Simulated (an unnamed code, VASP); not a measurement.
# Te2Mo: VASP beside the unnamed code

File INCAR:

```
SYSTEM = Te2Mo
PREC = Accurate ; ENCUT = 400
EDIFF = 1E-6 ; ISMEAR = 0
SIGMA = 0.1 ; LREAL = .False.
LASPH = .True. ; NELM = 120
ALGO = Normal ; ISIF = 2
LWAVE = .False. ; LCHARG = .False.
LDIPOL = .True. ; IDIPOL = 3
DIPOL = 0.5 0.5 0.500 ; GGA = PE
NBANDS = 20 ; GGA_COMPAT = .False.
NELMDL = -8
```

File KPOINTS:

```
regular mesh
0
Gamma
  6 6 1
  0 0 0
```

POSCAR

```
Te2Mo
1.0
    3.5845920000      0.0000000000      0.0000000000
   -1.7922960000      3.1043480000      0.0000000000
    0.0000000000      0.0000000000     18.0000000000
Mo Te
1 2
Direct
    0.3333333300      0.6666666700      0.5000000000
    0.6666666700      0.3333333300      0.5976796100
    0.6666666700      0.3333333300      0.4023203900
```

Input for the unnamed code:

```yaml
crystal:
  lattice:
    - [3.584592, 0.0, 0.0]
    - [-1.792296, 3.104348, 0.0]
    - [0.0, 0.0, 18.0]
  atoms:
    - { symbol: Mo, position: [0.33333333, 0.66666667, 0.5] }
    - { symbol: Te, position: [0.66666667, 0.33333333, 0.59767961] }
    - { symbol: Te, position: [0.66666667, 0.33333333, 0.40232039] }
  periodic: [true, true, false]
basis:
  ecutwfc: 420
kpoints:
  mp_grid: { grid: [6, 6, 1] }
hamiltonian:
  xc: pbe
scf:
  occupations: { method: gaussian, width: 0.1 }
output:
  forces: true
  stress: true
  eigenvalues: true
```

Alike in both runs: task single point; functional PBE; k mesh 6 × 6 × 1; occupations gaussian, width 0.1 eV; no spin polarisation.

|  | VASP | unnamed code |
| --- | --- | --- |
| version | VASP 6.6.1 | unnamed code |
| potentials or method | VASP PAW PBE potentials, release 64 (Mo_sv, Te), cutoff 400 eV | scalar-relativistic, plane waves, PAW |
| valence electrons in the cell | 26 | 46 |

```csv
,VASP,unnamed code,unnamed code less VASP
gap on the k mesh at the Fermi level (eV),0.97,0.97,+0.002
least direct gap on the mesh (eV),0.97,0.97,+0.002
rms of the force components (eV/Å),0.268,0.259,-0.0082
```

Atom by atom the forces differ by 0.008 eV/Å (rms over components). The functional is the same, so the differences come from potentials, cutoffs and numerics. VASP's potentials hold 26 valence electrons a cell and the unnamed code's 46, so a difference there can come from the potentials and not from the codes. The unnamed code's warnings: slab cell height set.

Spin-orbit coupling is off throughout.

How long it took:

|  | VASP | unnamed code |
| --- | --- | --- |
| wall time | not given | 2.4 s |
| run on | 1 core | 4 threads |
| processor | AMD EPYC 9R45 (Zen 5) | Intel Xeon Platinum 8259CL (Skylake/Cascade Lake) |
| launch command | `mpirun -np 1 vasp_std > vasp.out` | `dft run input.yaml --threads 4 --pin off --max-ram 11264MiB --backend cpu --events-out ev --progress --plain --runs-dir out` |

Each time is that of a single run on a host shared with other jobs, which can slow it. A run may also have computed things that aren't shown. The unnamed code was a development build.
